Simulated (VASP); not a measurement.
# Hg (P6_3/mmc) in VASP: further runs

Hg is run at these levels: LDA; tasks: relaxation of cell and atoms, single point.

Program: VASP 6.6.1. These are calculated values, not measurements. Logs are shortened: lines on timing, memory, paths and dates and some standing lists are left out, and cuts for length are marked.

## 1. The cell of the first run

The structure is hexagonal, space group P6_3/mmc (No. 194). Conventional cell: a = 3.195 Å, b = 3.195 Å, c = 5.218 Å, α = 90.00°, β = 90.00°, γ = 120.00°. Hg (site symmetry -6m2) has 12 Hg at 3.20 Å within 4.2 Å.

## 2. Relaxation of cell and atoms, LDA

File INCAR:

```
ALGO     = Normal         # electronic algorithm
EDIFF    = 1E-7           # SCF threshold, eV
EDIFFG   = -0.01          # ionic threshold
ENCUT    = 600            # plane-wave cutoff, eV
GGA      = CA             # functional
IBRION   = 2              # ionic algorithm
ISIF     = 3              # what is computed and relaxed
ISMEAR   = -1             # smearing method
LASPH    = True           # aspherical terms in the spheres
LCHARG   = False          # write CHGCAR
LREAL    = False          # projectors in reciprocal space
LWAVE    = False          # write WAVECAR
NELM     = 100            # most SCF steps
NSW      = 80             # ionic steps
PREC     = Accurate       # precision mode
SIGMA    = 0.1            # smearing width, eV
```

File KPOINTS:

```
k-points
0
Gamma
  11 11 6
```

File POSCAR:

```
Hg
1.0
    3.1954827370      0.0000000000      0.0000000000
   -1.5977413685      2.7673692276      0.0000000000
    0.0000000000      0.0000000000      5.2182233095
Hg
2
Direct
    0.3333333333      0.6666666667      0.2500000000
    0.6666666667      0.3333333333      0.7500000000
```

Potentials or basis: VASP PAW LDA potentials, release 64 (Hg).

Launch:

```bash
> cat potpaw_LDA.64/Hg/POTCAR > POTCAR
> mpirun -np 1 vasp_std > vasp.out
```

OUTCAR:

```text
EDIFF = 1E-7
   EDIFFG = -0.01
   ENCUT = 600
   GGA = CA
   IBRION = 2
   ISIF = 3
   ISMEAR = -1
   LASPH = True
   LREAL = False
   NELM = 100
   NSW = 80
   PREC = Accurate

 ion  position               nearest neighbor table
   1  0.333  0.667  0.250-   2 3.20   2 3.20   2 3.20   2 3.20   2 3.20   2 3.20
   2  0.667  0.333  0.750-   1 3.20   1 3.20   1 3.20   1 3.20   1 3.20   1 3.20

  LATTYP: Found a hexagonal cell.
 ALAT       =     3.1954827370
 C/A-ratio  =     1.6330000000

  Lattice vectors:

 A1 = (   3.1954827370,   0.0000000000,   0.0000000000)
 A2 = (  -1.5977413685,   2.7673692276,   0.0000000000)
 A3 = (   0.0000000000,   0.0000000000,   5.2182233095)

Analysis of symmetry for initial positions (statically):
=====================================================================
 Subroutine PRICEL returns:
 Original cell was already a primitive cell.

 Routine SETGRP: Setting up the symmetry group for a
 hexagonal supercell.

 Subroutine GETGRP returns: Found 24 space group operations
 (whereof 12 operations were pure point group operations)
 out of a pool of 24 trial point group operations.

The static configuration has the point symmetry D_3d.
 The point group associated with its full space group is D_6h.

Analysis of symmetry for dynamics (positions and initial velocities):
=====================================================================
 Subroutine PRICEL returns:
 Original cell was already a primitive cell.

 Routine SETGRP: Setting up the symmetry group for a
 hexagonal supercell.

 Subroutine GETGRP returns: Found 24 space group operations
 (whereof 12 operations were pure point group operations)
 out of a pool of 24 trial point group operations.

The dynamic configuration has the point symmetry D_3d.
 The point group associated with its full space group is D_6h.

 Subroutine INISYM returns: Found 24 space group operations
 (whereof 12 operations are pure point group operations),
 and found     1 'primitive' translations

----------------------------------------------------------------------------------------

                                     Primitive cell

  volume of cell :      46.1452

  direct lattice vectors                    reciprocal lattice vectors
     3.195482737  0.000000000  0.000000000     0.312941763  0.180677011  0.000000000
    -1.597741368  2.767369228  0.000000000     0.000000000  0.361354022  0.000000000
     0.000000000  0.000000000  5.218223309     0.000000000  0.000000000  0.191636107

  length of vectors
     3.195482737  3.195482737  5.218223309     0.361354022  0.361354022  0.191636107

  position of ions in fractional coordinates (direct lattice)
     0.333333333  0.666666667  0.250000000
     0.666666667  0.333333333  0.750000000

  ion indices of the primitive-cell ions
   primitive index   ion index
                 1           1
                 2           2

----------------------------------------------------------------------------------------

 KPOINTS: k-points

Automatic generation of k-mesh.
 Grid dimensions read from file:
 generate k-points for:   11   11    6

 Generating k-lattice:

  Cartesian coordinates                     Fractional coordinates (reciprocal lattice)
     0.028449251  0.016425183  0.000000000     0.090909091 -0.000000000  0.000000000
     0.000000000  0.032850366  0.000000000     0.000000000  0.090909091  0.000000000
     0.000000000  0.000000000  0.031939351     0.000000000  0.000000000  0.166666667

  Length of vectors
     0.032850366  0.032850366  0.031939351

  Shift w.r.t. Gamma in fractional coordinates (k-lattice)
     0.000000000  0.000000000  0.000000000

 Subroutine IBZKPT returns following result:
 ===========================================

 Found     64 irreducible k-points:

 Following reciprocal coordinates:
            Coordinates               Weight
  0.000000  0.000000  0.000000      1.000000
  0.090909  0.000000  0.000000      6.000000
  0.181818  0.000000  0.000000      6.000000
  0.272727 -0.000000  0.000000      6.000000
  0.363636  0.000000  0.000000      6.000000
  0.454545  0.000000  0.000000      6.000000
[... 16 lines left out ...]
  0.090909  0.090909  0.166667     12.000000
  0.181818  0.090909  0.166667     24.000000
 [... further k-points ...]
   k-points           NKPTS =     64   k-points in BZ     NKDIM =     64   number of bands    NBANDS=     16
   number of dos      NEDOS =    301   number of ions     NIONS =      2
   total plane-waves  NPLWV =  32928
   dimension x,y,z NGX =    28 NGY =   28 NGZ =   42
   dimension x,y,z NGXF=    56 NGYF=   56 NGZF=   84
   ions per type =               2
   NGX,Y,Z   is equivalent  to a cutoff of  14.57, 14.57, 13.38 a.u.
   NGXF,Y,Z  is equivalent  to a cutoff of  29.13, 29.13, 26.76 a.u.
 SYSTEM =  unknown system
   PREC   = accura    normal or accurate (medium, high low for compatibility)
   ISTART =      0    job   : 0-new  1-cont  2-samecut
   ICHARG =      2    charge: 1-file 2-atom 10-const
   ISPIN  =      1    spin polarized calculation?
   LNONCOLLINEAR =      F non collinear calculations
   LSORBIT =      F    spin-orbit coupling
   LASPH  =      T    aspherical Exc in radial PAW
   ENCUT  =  600.0 eV  44.10 Ry    6.64 a.u.   6.38  6.38 10.42*2*pi/ulx,y,z
   NELM   =    100;   NELMIN=  2; NELMDL= -5     # of ELM steps
   EDIFF  = 0.1E-06   stopping-criterion for ELM
   LREAL  =      F    real-space projection
   EDIFFG = -.1E-01   stopping-criterion for IOM
   NSW    =     80    number of steps for IOM
   IBRION =      2    ionic relax: 0-MD 1-quasi-New 2-CG
   NFREE  =      1    steps in history (QN), initial steepest desc. (CG)
   ISIF   =      3    stress and relaxation
   ISYM   =      2    0-nonsym 1-usesym 2-fastsym
   POTIM  = 0.5000    time-step for ionic-motion
   TEBEG  =    0.0;   TEEND  =   0.0 temperature during run
   PSTRESS=    0.0 pullay stress
   NELECT =      24.0000    total number of electrons
   NUPDOWN=      -1.0000    fix difference up-down
   EMIN   =  10.00;   EMAX   =-10.00  energy-range for DOS
   EFERMI =   0.00;   METHOD = LEGACY
   ISMEAR =    -1;   SIGMA  =   0.10  broadening in eV -4-tet -1-fermi 0-gaus
   EFERMI_NEDOS =   21; number of points for ismear=-14 and -15
   IALGO  =     38    algorithm
   IMIX   =      4    mixing-type and parameters
     AMIX     =   0.40;   BMIX     =  1.00
     AMIX_MAG =   1.60;   BMIX_MAG =  1.00
  volume/ion in A,a.u.               =      23.07       155.70
  Fermi-wavevector in a.u.,A,eV,Ry     =   1.316547  2.487914 23.582938  1.733297
  Thomas-Fermi vector in A             =   2.446652
   LORBIT       =      0    0 simple, 1 ext, 2 COOP (PROOUT), +10 PAW based schemes
   GGA     = CA    functional components
   LHFCALC =     F    Hartree Fock is set to
   AEXX    =    0.0000 exact exchange contribution
   IVDW    =     0    specifies the selected vdW correction
   LEPSILON=     F    determine dielectric tensor
   LRPA    =     F    only Hartree local field effects (RPA)
 conjugate gradient relaxation of ions
 non-spin polarized calculation
  energy-cutoff  :      600.00
  volume of cell :       46.15
 maximum number of plane-waves:      1556
 NGX is ok and might be reduce to    28

--------------------------------------- Ionic step        1  -------------------------------------------

 number of electron      24.0000000 magnetization

 Free energy of the ion-electron system (eV)
  ---------------------------------------------------
  ext. energy  EPLUGINS =         0.00000000
  ---------------------------------------------------
  free energy    TOTEN  =        -1.87799966 eV

  energy without entropy =       -1.85473893  energy(sigma->0) =       -1.86636930

------------------------ aborting loop because EDIFF is reached ----------------------------------------

  FORCE on cell =-STRESS in cart. coord.  units (eV):
  Direction    XX          YY          ZZ          XY          YZ          ZX
  --------------------------------------------------------------------------------------
  -------------------------------------------------------------------------------------
  Total       -0.3714791     -0.3714791     -0.1915060      0.0000000      0.0000000     -0.0000000
  in kB      -12.8978906    -12.8978906     -6.6491607      0.0000000      0.0000000     -0.0000000
  external PRESSURE =     -10.8149806 kB  Pullay stress =       0.0000000 kB
[... 89 lines left out ...]
  FREE ENERGIE OF THE ION-ELECTRON SYSTEM (eV)
  ---------------------------------------------------
  free  energy   TOTEN  =        -1.8824595493 eV

  energy  without entropy=       -1.8588730231  energy(sigma->0) =       -1.87066629

[... ionic steps 4 to 7 ...]

--------------------------------------- Ionic step        8  -------------------------------------------

 number of electron      24.0000002 magnetization

------------------------ aborting loop because EDIFF is reached ----------------------------------------

  FORCE on cell =-STRESS in cart. coord.  units (eV):
  Direction    XX          YY          ZZ          XY          YZ          ZX
  --------------------------------------------------------------------------------------
  -------------------------------------------------------------------------------------
  Total        0.0243653      0.0243653      0.0257766     -0.0000000     -0.0000000      0.0000000
  in kB        0.8697235      0.8697235      0.9201003     -0.0000000     -0.0000000      0.0000000
  external PRESSURE =       0.8865158 kB  Pullay stress =       0.0000000 kB
[... 57 lines left out ...]
  energy  without entropy=       -1.8628454103  energy(sigma->0) =       -1.87374814

--------------------------------------- Ionic step       10  -------------------------------------------

 number of electron      24.0000003 magnetization

 Free energy of the ion-electron system (eV)
  ---------------------------------------------------
  ext. energy  EPLUGINS =         0.00000000
  ---------------------------------------------------
  free energy    TOTEN  =        -1.88467074 eV

  energy without entropy =       -1.86283641  energy(sigma->0) =       -1.87375357

 E-fermi :   2.8174     XC(G=0): -11.4531

 val. band max:        2.7162744241   @ k =   0.4545   0.0909   0.5000
 cond. band min:       2.8364788727   @ k =   0.3636   0.0909   0.0000
 fundamental gap:      0.1202044487
 Fermi energy:         2.8174086326

 k-point     1 :       0.0000    0.0000    0.0000
  band No.  band energies     occupation
      1      -6.5911      2.00000
      2      -5.4323      2.00000
      3      -4.3456      2.00000
      4      -4.1770      2.00000
      5      -4.1770      2.00000
      6      -4.0439      2.00000
[... 8 lines left out ...]
     15      16.3562      0.00000
     16      16.3562      0.00000
[... 420 lines left out ...]
  band No.  band energies     occupation
      1      -5.2786      2.00000
      2      -4.8504      2.00000
      3      -4.4299      2.00000
      4      -4.2810      2.00000
      5      -4.2274      2.00000
      6      -3.9652      2.00000
[... 8 lines left out ...]
     15      11.3528      0.00000
     16      13.4898      0.00000

 [... further k-points ...]
[... 5 lines left out ...]
  --------------------------------------------------------------------------------------
  -------------------------------------------------------------------------------------
  Total       -0.0003014     -0.0003014     -0.0012475     -0.0000000      0.0000000      0.0000000
  in kB       -0.0107405     -0.0107405     -0.0444530     -0.0000000      0.0000000      0.0000000
  external PRESSURE =      -0.0219780 kB  Pullay stress =       0.0000000 kB
[... 17 lines left out ...]
  FREE ENERGIE OF THE ION-ELECTRON SYSTEM (eV)
  ---------------------------------------------------
  free  energy   TOTEN  =        -1.8846707359 eV

  energy  without entropy=       -1.8628364052  energy(sigma->0) =       -1.87375357

 reached required accuracy - stopping structural energy minimisation
```

It took 8.2 min on 1 thread of Oxide Virtual Turin-like, shared host; peak memory 0.15 GiB.

Results:

* Free energy: -1.8847 eV
* Relaxed volume: 22.48 Å³/atom
* Relaxed cell: a = 3.132 Å, b = 3.132 Å, c = 5.291 Å, α = 90.00°, β = 90.00°, γ = 120.00°
* Space group after relaxing (to 0.1 Å): P6_3/mmc (No. 194)
* Energy gained by relaxing: 3.3 meV/atom
* Ionic steps: 10
* Pressure after relaxing: 0.0 GPa
* Band gap on the k mesh: zero (bands 12 and 13 overlap by 1.95 eV)

The path:
| step | energy change (eV) | largest force (eV/Å) | pressure (GPa) | volume (Å³) |
| --- | --- | --- | --- | --- |
| 1 | 0.0000 | 0.0000 | -1.08 | 46.15 |
| 2 | -0.0044 | 0.0000 | -0.08 | 45.11 |
| 3 | -0.0045 | 0.0000 | 0.09 | 44.95 |
| 4 | -0.0051 | 0.0000 | 0.09 | 44.94 |
| 5 | -0.0065 | 0.0000 | 0.08 | 44.90 |
| 6 | -0.0045 | 0.0000 | 0.15 | 44.81 |
| 7 | -0.0066 | 0.0000 | 0.09 | 44.89 |
| 8 | -0.0066 | 0.0000 | 0.09 | 44.88 |
| 9 | -0.0067 | 0.0000 | -0.08 | 45.04 |
| 10 | -0.0067 | 0.0000 | 0.00 | 44.96 |

Final structure:
```
CELL_PARAMETERS angstrom
3.13243 0.00000 0.00000
-1.56621 2.71276 0.00000
0.00000 0.00000 5.29130
ATOMIC_POSITIONS crystal
Hg 0.33333 0.66667 0.25000
Hg 0.66667 0.33333 0.75000
```

Caveat: spin-orbit coupling is left out, which moves the levels of the heavy elements.

(Part 1 of 2 ends here.)

The gap in the log of VASP goes by the Fermi energy; the results here count the filled bands.